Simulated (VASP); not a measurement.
# MnS (I4/mmm) in VASP: single point with PBEsol

Aim: the single point of MnS with PBEsol.

Everything below comes from runs of VASP 6.6.1. Logs are shortened: lines on timing, memory, paths and dates and some standing lists are left out, and cuts for length are marked.

### Step 1. The cell of the first run

It takes space group I4/mmm (No. 139, tetragonal). The conventional cell has a = 3.533 Å, b = 3.533 Å, c = 4.944 Å, α = 90.00°, β = 90.00°, γ = 90.00°. Mn (site symmetry 4/mmm) has 6 S at 2.47 to 2.50 Å within 3.3 Å. S (site symmetry 4/mmm) has 6 Mn at 2.47 to 2.50 Å within 3.3 Å.

### Step 2. Single point, PBEsol, collinear spin, antiferromagnetic start

INCAR

```
SYSTEM = MnS
ALGO = Normal
EDIFF = 1E-6
ENCUT = 500
GGA = PS
GGA_COMPAT = .FALSE.
ISIF = 2
ISMEAR = 0
ISPIN = 2
LASPH = .TRUE.
LCHARG = .FALSE.
LMAXMIX = 4
LORBIT = 11
LREAL = .FALSE.
LWAVE = .FALSE.
MAGMOM = 4.17 -4.17 0 0
NBANDS = 31
NELM = 200
PREC = Accurate
SIGMA = 0.1
```

KPOINTS

```
k-points
0
G
  12 12 8
  0 0 0
```

POSCAR

```
MnS
1.0
    0.0000000000      2.4983445478     -2.4983445478
    0.0000000000      2.4983445478      2.4983445478
    4.9435772396      0.0000000000      0.0000000000
Mn S
2 2
Direct
    0.0000000000      0.0000000000      0.0000000000
    0.5000000000      0.5000000000      0.5000000000
    0.0000000000      1.0000000000      0.5000000000
    0.5000000000      1.5000000000      1.0000000000
```

Potentials or basis: VASP PAW PBE potentials, release 64 (Mn_pv, S).

Run with:

```console
$ cat potpaw_PBE.64/Mn_pv/POTCAR potpaw_PBE.64/S/POTCAR > POTCAR
$ mpirun -np 1 vasp_std > vasp.out
```

OUTCAR:

```text
SYSTEM = MnS
   EDIFF = 1E-6
   ENCUT = 500
   GGA = PS
   ISIF = 2
   ISMEAR = 0
   ISPIN = 2
   LASPH = .TRUE.
   LORBIT = 11
   LREAL = .FALSE.
   NELM = 200
   PREC = Accurate

 ion  position               nearest neighbor table
   1  0.000  0.000  0.000-   3 2.47   3 2.47   4 2.50   4 2.50   4 2.50   4 2.50
   2  0.500  0.500  0.500-   4 2.47   4 2.47   3 2.50   3 2.50   3 2.50   3 2.50
   3  0.000  0.000  0.500-   1 2.47   1 2.47   2 2.50   2 2.50   2 2.50   2 2.50
   4  0.500  0.500  0.000-   2 2.47   2 2.47   1 2.50   1 2.50   1 2.50   1 2.50

  LATTYP: Found a simple tetragonal cell.
 ALAT       =     3.5331927430
 C/A-ratio  =     1.3991813069

  Lattice vectors:

 A1 = (   0.0000000000,   2.4983445478,  -2.4983445478)
 A2 = (   0.0000000000,   2.4983445478,   2.4983445478)
 A3 = (   4.9435772396,   0.0000000000,   0.0000000000)

Analysis of symmetry for initial positions (statically):
=====================================================================
 Subroutine PRICEL returns following result:

  LATTYP: Found a body centered tetragonal cell.
 ALAT       =     3.5331927430
 C/A-ratio  =     1.3991813069

  Lattice vectors:

 A1 = (  -2.4717886198,  -2.4983445478,   0.0000000000)
 A2 = (  -2.4717886198,   2.4983445478,   0.0000000000)
 A3 = (   2.4717886198,   0.0000000000,  -2.4983445478)

   2 primitive cells build up your supercell.

 Routine SETGRP: Setting up the symmetry group for a
 simple tetragonal supercell.

 Subroutine GETGRP returns: Found 16 space group operations
 (whereof 16 operations were pure point group operations)
 out of a pool of 16 trial point group operations.

The static configuration has the point symmetry D_4h.

Analysis of symmetry for dynamics (positions and initial velocities):
=====================================================================
 Subroutine PRICEL returns following result:

  LATTYP: Found a body centered tetragonal cell.
 ALAT       =     3.5331927430
 C/A-ratio  =     1.3991813069

  Lattice vectors:

 A1 = (  -2.4717886198,  -2.4983445478,   0.0000000000)
 A2 = (  -2.4717886198,   2.4983445478,   0.0000000000)
 A3 = (   2.4717886198,   0.0000000000,  -2.4983445478)

   2 primitive cells build up your supercell.

 Routine SETGRP: Setting up the symmetry group for a
 simple tetragonal supercell.

 Subroutine GETGRP returns: Found 16 space group operations
 (whereof 16 operations were pure point group operations)
 out of a pool of 16 trial point group operations.

The dynamic configuration has the point symmetry D_4h.

Analysis of structural, dynamic, and magnetic symmetry:
=====================================================================
 Subroutine PRICEL returns following result:

  LATTYP: Found a body centered tetragonal cell.
 ALAT       =     3.5331927430
 C/A-ratio  =     1.3991813069

  Lattice vectors:

 A1 = (  -2.4717886198,  -2.4983445478,   0.0000000000)
 A2 = (  -2.4717886198,   2.4983445478,   0.0000000000)
 A3 = (   2.4717886198,   0.0000000000,  -2.4983445478)

   2 primitive cells build up your supercell.

 Routine SETGRP: Setting up the symmetry group for a
 simple tetragonal supercell.

 Subroutine GETGRP returns: Found 16 space group operations
 (whereof 16 operations were pure point group operations)
 out of a pool of 16 trial point group operations.

The overall configuration has the point symmetry D_4h.

 Subroutine INISYM returns: Found 16 space group operations
 (whereof 16 operations are pure point group operations),
 and found     2 'primitive' translations

----------------------------------------------------------------------------------------

                                     Primitive cell

  volume of cell :      30.8565

  direct lattice vectors                    reciprocal lattice vectors
    -2.471788620 -2.498344548  0.000000000    -0.202282669 -0.200132524 -0.200132524
    -2.471788620  2.498344548  0.000000000    -0.202282669  0.200132524 -0.200132524
     2.471788620  0.000000000 -2.498344548     0.000000000  0.000000000 -0.400265048

  length of vectors
     3.514465032  3.514465032  3.514465032     0.347885516  0.347885516  0.400265048

  position of ions in fractional coordinates (direct lattice)
     0.000000000  0.000000000  0.000000000
     0.500000000  0.500000000  0.000000000

  ion indices of the primitive-cell ions
   primitive index   ion index
                 1           1
                 2           3

----------------------------------------------------------------------------------------

 KPOINTS: k-points

Automatic generation of k-mesh.
 Grid dimensions read from file:
 generate k-points for:   12   12    8

 Generating k-lattice:

  Cartesian coordinates                     Fractional coordinates (reciprocal lattice)
     0.000000000  0.016677710 -0.016677710     0.083333333  0.000000000  0.000000000
     0.000000000  0.016677710  0.016677710     0.000000000  0.083333333  0.000000000
     0.025285334  0.000000000  0.000000000     0.000000000  0.000000000  0.125000000

  Length of vectors
     0.023585844  0.023585844  0.025285334

  Shift w.r.t. Gamma in fractional coordinates (k-lattice)
     0.000000000  0.000000000  0.000000000

 Subroutine IBZKPT returns following result:
 ===========================================

 Found    140 irreducible k-points:

 Following reciprocal coordinates:
            Coordinates               Weight
  0.000000  0.000000  0.000000      1.000000
  0.083333  0.000000  0.000000      4.000000
  0.166667  0.000000  0.000000      4.000000
  0.250000  0.000000  0.000000      4.000000
  0.333333  0.000000  0.000000      4.000000
  0.416667  0.000000  0.000000      4.000000
[... 16 lines left out ...]
  0.333333  0.333333  0.000000      4.000000
  0.416667  0.333333  0.000000      8.000000
 [... further k-points ...]
   k-points           NKPTS =    140   k-points in BZ     NKDIM =    140   number of bands    NBANDS=     31
   number of dos      NEDOS =    301   number of ions     NIONS =      4
   total plane-waves  NPLWV =  28224
   dimension x,y,z NGX =    28 NGY =   28 NGZ =   36
   dimension x,y,z NGXF=    56 NGYF=   56 NGZF=   72
   ions per type =               2   2
   NGX,Y,Z   is equivalent  to a cutoff of  13.17, 13.17, 12.11 a.u.
   NGXF,Y,Z  is equivalent  to a cutoff of  26.35, 26.35, 24.21 a.u.
 SYSTEM =  MnS
   PREC   = accura    normal or accurate (medium, high low for compatibility)
   ISTART =      0    job   : 0-new  1-cont  2-samecut
   ICHARG =      2    charge: 1-file 2-atom 10-const
   ISPIN  =      2    spin polarized calculation?
   LNONCOLLINEAR =      F non collinear calculations
   LSORBIT =      F    spin-orbit coupling
   LASPH  =      T    aspherical Exc in radial PAW
   ENCUT  =  500.0 eV  36.75 Ry    6.06 a.u.   6.44  6.44  9.01*2*pi/ulx,y,z
   NELM   =    200;   NELMIN=  2; NELMDL= -5     # of ELM steps
   EDIFF  = 0.1E-05   stopping-criterion for ELM
   LREAL  =      F    real-space projection
[... 7 lines left out ...]
   TEBEG  =    0.0;   TEEND  =   0.0 temperature during run
   PSTRESS=    0.0 pullay stress
   NELECT =      38.0000    total number of electrons
   NUPDOWN=      -1.0000    fix difference up-down
   EMIN   =  10.00;   EMAX   =-10.00  energy-range for DOS
   EFERMI =   0.00;   METHOD = LEGACY
   ISMEAR =     0;   SIGMA  =   0.10  broadening in eV -4-tet -1-fermi 0-gaus
   EFERMI_NEDOS =   21; number of points for ismear=-14 and -15
   IALGO  =     38    algorithm
   IMIX   =      4    mixing-type and parameters
     AMIX     =   0.40;   BMIX     =  1.00
     AMIX_MAG =   1.60;   BMIX_MAG =  1.00
  volume/ion in A,a.u.               =      15.43       104.11
  Fermi-wavevector in a.u.,A,eV,Ry     =   1.392763  2.631941 26.392446  1.939790
  Thomas-Fermi vector in A             =   2.516475
   LORBIT       =     11    0 simple, 1 ext, 2 COOP (PROOUT), +10 PAW based schemes
   GGA     = PS    functional components
   LHFCALC =     F    Hartree Fock is set to
   AEXX    =    0.0000 exact exchange contribution
   IVDW    =     0    specifies the selected vdW correction
   LEPSILON=     F    determine dielectric tensor
   LRPA    =     F    only Hartree local field effects (RPA)
 spin polarized calculation
 Gauss-broadening in eV      SIGMA  =   0.10
  energy-cutoff  :      500.00
  volume of cell :       61.71
 maximum number of plane-waves:      1598
 NGX is ok and might be reduce to    28

 number of electron      38.0000007 magnetization       0.0000000

 number of electron      38.0000007 magnetization      -0.0000000

 Free energy of the ion-electron system (eV)
  ---------------------------------------------------
  ext. energy  EPLUGINS =         0.00000000
  ---------------------------------------------------
  free energy    TOTEN  =       -29.95241721 eV

  energy without entropy =      -29.93907620  energy(sigma->0) =      -29.94574670

 E-fermi :   8.3280     XC(G=0): -11.4993

 val. band max:        8.3271670664   @ k =   0.5000   0.3333   0.0000
 cond. band min:       8.3294664926   @ k =   0.3333   0.2500   0.3750
 fundamental gap:      0.0022994262
 Fermi energy:         8.3280206092

 spin component 1

 k-point     1 :       0.0000    0.0000    0.0000
  band No.  band energies     occupation
      1     -42.3198      1.00000
      2     -42.1553      1.00000
      3     -42.1553      1.00000
      4     -38.1880      1.00000
      5     -38.0606      1.00000
      6     -38.0606      1.00000
[... 23 lines left out ...]
     30      17.7095      0.00000
     31      18.8154      0.00000

 k-point     2 :       0.0833    0.0000    0.0000
  band No.  band energies     occupation
      1     -42.3198      1.00000
      2     -42.1559      1.00000
      3     -42.1552      1.00000
      4     -38.1880      1.00000
      5     -38.0614      1.00000
      6     -38.0606      1.00000
[... 23 lines left out ...]
     30      17.6063      0.00000
     31      19.1894      0.00000

 k-point     3 :       0.1667    0.0000    0.0000
  band No.  band energies     occupation
      1     -42.3197      1.00000
      2     -42.1574      1.00000
      3     -42.1551      1.00000
      4     -38.1878      1.00000
      5     -38.0635      1.00000
      6     -38.0604      1.00000
[... 703 lines left out ...]
     30      17.2730      0.00000
     31      18.0453      0.00000

 k-point    24 :       0.4167    0.3333    0.0000
  band No.  band energies     occupation
      1     -42.3189      1.00000
      2     -42.1622      1.00000
      3     -42.1606      1.00000
      4     -38.1868      1.00000
      5     -38.0698      1.00000
      6     -38.0676      1.00000
[... 23 lines left out ...]
     30      18.0947      0.00000
     31      19.0390      0.00000

 [... further k-points ...]

 spin component 2

 k-point     1 :       0.0000    0.0000    0.0000
  band No.  band energies     occupation
      1     -42.3198      1.00000
      2     -42.1553      1.00000
      3     -42.1553      1.00000
      4     -38.1880      1.00000
      5     -38.0606      1.00000
      6     -38.0606      1.00000
[... 23 lines left out ...]
     30      17.7095      0.00000
     31      18.8154      0.00000

 k-point     2 :       0.0833    0.0000    0.0000
  band No.  band energies     occupation
      1     -42.3198      1.00000
      2     -42.1559      1.00000
      3     -42.1552      1.00000
      4     -38.1880      1.00000
      5     -38.0614      1.00000
      6     -38.0606      1.00000
[... 23 lines left out ...]
     30      17.6063      0.00000
     31      19.1894      0.00000

 k-point     3 :       0.1667    0.0000    0.0000
  band No.  band energies     occupation
      1     -42.3197      1.00000
      2     -42.1574      1.00000
      3     -42.1551      1.00000
      4     -38.1878      1.00000
      5     -38.0635      1.00000
      6     -38.0604      1.00000
[... 703 lines left out ...]
     30      17.2730      0.00000
     31      18.0453      0.00000

 k-point    24 :       0.4167    0.3333    0.0000
  band No.  band energies     occupation
      1     -42.3189      1.00000
      2     -42.1622      1.00000
      3     -42.1606      1.00000
      4     -38.1868      1.00000
      5     -38.0698      1.00000
      6     -38.0676      1.00000
[... 23 lines left out ...]
     30      18.0947      0.00000
     31      19.0390      0.00000

 [... further k-points ...]

------------------------ aborting loop because EDIFF is reached ----------------------------------------

  FORCE on cell =-STRESS in cart. coord.  units (eV):
  Direction    XX          YY          ZZ          XY          YZ          ZX
  --------------------------------------------------------------------------------------
  -------------------------------------------------------------------------------------
  Total        0.0458638      0.0411413      0.0411413     -0.0000000      0.0000000      0.0000000
  in kB        1.1907069      1.0681030      1.0681030     -0.0000000      0.0000000      0.0000000
  external PRESSURE =       1.1089710 kB  Pullay stress =       0.0000000 kB

 VOLUME and BASIS-vectors are now :
 -----------------------------------------------------------------------------
  energy-cutoff  :      500.00
  volume of cell :       61.71
      direct lattice vectors                 reciprocal lattice vectors
     0.000000000  2.498344548 -2.498344548     0.000000000  0.200132524 -0.200132524
     0.000000000  2.498344548  2.498344548     0.000000000  0.200132524  0.200132524
     4.943577240  0.000000000  0.000000000     0.202282669  0.000000000  0.000000000

 POSITION                                       TOTAL-FORCE (eV/Angst)
 -----------------------------------------------------------------------------------
      0.00000      0.00000      0.00000         0.000000     -0.000000      0.000000
      2.47179      2.49834      0.00000        -0.000000      0.000000      0.000000
      2.47179      0.00000      0.00000         0.000000     -0.000000     -0.000000
      0.00000      2.49834      0.00000         0.000000     -0.000000     -0.000000
 -----------------------------------------------------------------------------------
    total drift:                                0.000000      0.000000      0.000000

  FREE ENERGIE OF THE ION-ELECTRON SYSTEM (eV)
  ---------------------------------------------------
  free  energy   TOTEN  =       -29.9524172076 eV

  energy  without entropy=      -29.9390762005  energy(sigma->0) =      -29.94574670

 total charge

# of ion       s       p       d       tot
------------------------------------------
    1        0.246   6.210   5.006  11.462
    2        0.246   6.210   5.006  11.462
    3        1.320   2.404   0.000   3.724
    4        1.320   2.404   0.000   3.724
--------------------------------------------------
tot          3.131  17.229  10.011  30.372

 magnetization (x)

# of ion       s       p       d       tot
------------------------------------------
    1        0.037   0.038   3.830   3.905
    2       -0.037  -0.038  -3.830  -3.905
    3       -0.009  -0.027   0.000  -0.036
    4        0.009   0.027   0.000   0.036
--------------------------------------------------
tot          0.000   0.000   0.000   0.000
```

It took 12 min on 1 thread of Intel Xeon 8259CL, shared host; peak memory 0.45 GiB.

Results:

```
Free energy                                           : -29.9524 eV
Pressure                                              : 0.1 GPa
Band gap on the k mesh                                : zero (filled and empty bands overlap)
Net moment                                            : 0.00 μB per cell
Site moments                                          : Mn +3.90, -3.90; S -0.04, +0.04 μB
Valence electrons inside the program's atomic spheres : Mn 11.46; S 3.72
```

Levels at points of the mesh, in eV from the Fermi level:
Spin up:
```
           k point  band 16  band 17  band 18  band 19  band 20  band 21  band 22  band 23
(0.00, 0.00, 0.00)    -2.97    -2.14    -2.08    -2.08    -1.01     0.09     0.43     0.43
(0.50, 0.00, 0.00)    -2.81    -2.19    -2.09     0.46     0.55     0.64     0.98     1.01
(0.50, 0.50, 0.00)    -3.88    -2.97    -2.61    -2.37    -0.12    -0.12     0.57     0.65
(0.00, 0.00, 0.50)    -3.28    -1.94    -1.94    -1.39    -1.12     0.08     1.04     1.04
(0.50, 0.00, 0.50)    -2.50    -2.47    -0.03     0.52     0.94     1.31     1.59     2.74
(0.50, 0.50, 0.50)    -2.68    -2.61    -2.27    -2.12     0.55     0.55     0.74     1.16
```
Spin down:
```
           k point  band 15  band 16  band 17  band 18  band 19  band 20  band 21  band 22  band 23  band 24
(0.00, 0.00, 0.00)    -3.30    -2.97    -2.14    -2.08    -2.08    -1.01     0.09     0.43     0.43     0.56
(0.50, 0.00, 0.00)    -3.16    -2.81    -2.19    -2.09     0.46     0.55     0.64     0.98     1.01     3.12
(0.50, 0.50, 0.00)    -3.88    -3.88    -2.97    -2.61    -2.37    -0.12    -0.12     0.57     0.65     1.16
(0.00, 0.00, 0.50)    -3.49    -3.28    -1.94    -1.94    -1.39    -1.12     0.08     1.04     1.04     1.34
(0.50, 0.00, 0.50)    -2.67    -2.50    -2.47    -0.03     0.52     0.94     1.31     1.59     2.74     2.88
(0.50, 0.50, 0.50)    -2.68    -2.68    -2.61    -2.27    -2.12     0.55     0.55     0.74     1.16     1.28
```

Caveat: the antiferromagnetic order is the one typed at the start, and another may lie lower; the PAW data sets were made with another functional, which shifts forces and pressure a little; semilocal functionals often make such compounds metallic where correlation or magnetic order opens a gap, which also shifts bond lengths. With open d or f shells a metallic result of PBEsol can be an artefact of self-interaction; +U or a hybrid may open a gap.
